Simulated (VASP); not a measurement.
# Sr4AgRu: relaxation of cell and atoms with PBE

The system is Sr4AgRu.

```
Sr Ag Ru
1.0
     4.94037    0.00000    0.00000
    -2.47018    4.27848    0.00000
     0.00000    0.00000    8.89863
Sr Ag Ru
4 1 1
Direct
  0.33333 0.66667 0.81040
  0.33333 0.66667 0.18960
  0.66667 0.33333 0.18960
  0.66667 0.33333 0.81040
  0.00000 0.00000 0.50000
  0.00000 0.00000 0.00000
```

The cell was generated, and may not be a known phase.

* Program: VASP 6.6.1
* Task: relaxation of cell and atoms
* Functional: PBE
* Potentials or basis: VASP PAW PBE potentials, release 64 (Sr_sv, Ag, Ru_pv)
* Cutoff: 600 eV
* k mesh: 6 × 6 × 2
* Occupations: gaussian, width 0.1 eV
* Spin: no spin polarisation
* Dipole correction: no
* Further INCAR settings: ALGO = Fast; EDIFF = 1e-06; IBRION = 2; EDIFFG = -0.04; NSW = 90; ISIF = 3

| Item | Value |
| --- | --- |
| Relaxed volume | 30.68 Å³/atom |
| Relaxed cell | a = 5.534 Å, b = 5.534 Å, c = 6.940 Å, α = 90.00°, β = 90.00°, γ = 120.00° |
| Space group after relaxing (to 0.1 Å) | P6/mmm (No. 191) |
| Energy gained by relaxing | 357.2 meV/atom |
| Ionic steps | 14 |
| Pressure after relaxing | 0.0 GPa |
| Largest force after relaxing | 0.009 eV/Å |
| Band gap on the k mesh | zero (an odd number of electrons rules out a gap without spin polarisation) |

Forces on the atoms (eV/Å):
```
Sr   0.000  0.000  0.009
Sr   0.000  0.000 -0.009
Sr   0.000  0.000 -0.009
Sr   0.000  0.000  0.009
Ag   0.000  0.000  0.000
Ru   0.000  0.000  0.000
```

Stress tensor (GPa, compression positive):
```
-0.07  0.00  0.00
 0.00 -0.07  0.00
 0.00  0.00  0.04
```

Step by step:
```csv
step,energy change (eV),largest force (eV/Å),pressure (GPa),volume (Å³)
1,0.0000,0.4514,3.51,188.09
2,-0.8888,0.7100,0.14,206.65
3,-1.0123,0.8265,-0.78,214.79
4,-1.0264,0.8690,-1.10,217.90
5,-1.2574,0.8355,-1.16,212.39
6,-1.8864,0.6291,-0.97,195.78
7,-1.2783,1.1049,3.89,162.16
8,-2.0022,0.6788,-0.12,186.97
9,-2.0502,0.0983,1.48,174.60
10,-2.0900,0.3877,0.72,179.50
11,-2.0899,0.3348,0.87,178.43
12,-2.1140,0.3086,-0.29,185.86
13,-2.1389,0.0632,0.16,182.66
14,-2.1430,0.0093,-0.04,184.10
```

Final structure:
```
Sr Ag Ru
1.0
     5.53440    0.00000    0.00000
    -2.76720    4.79293    0.00000
     0.00000    0.00000    6.94030
Sr Ag Ru
4 1 1
Direct
  0.33333 0.66667 0.76209
  0.33333 0.66667 0.23791
  0.66667 0.33333 0.23791
  0.66667 0.33333 0.76209
  0.00000 0.00000 0.50000
  0.00000 0.00000 0.00000
```

Levels at points of the mesh, in eV from the Fermi level:
| k point | band 30 | band 31 | band 32 | band 33 | band 34 | band 35 |
| --- | --- | --- | --- | --- | --- | --- |
| (0.00, 0.00, 0.00) | -0.72 | -0.72 | 0.06 | 0.42 | 0.42 | 1.26 |
| (0.50, 0.00, 0.00) | -0.65 | -0.61 | -0.60 | 0.17 | 0.24 | 0.42 |
| (0.00, 0.00, 0.50) | -0.93 | -0.93 | 1.13 | 1.13 | 1.25 | 1.43 |
| (0.50, 0.00, 0.50) | -0.77 | -0.75 | -0.61 | -0.26 | 0.26 | 0.30 |

Wall time 68 min on 1 thread of Intel(R) Xeon(R) Platinum 8488C (Sapphire Rapids), with other jobs on the host, peak memory 0.45 GiB.

Caveat: a cell axis changed by over 15 % at a fixed basis, so the end point is rough.
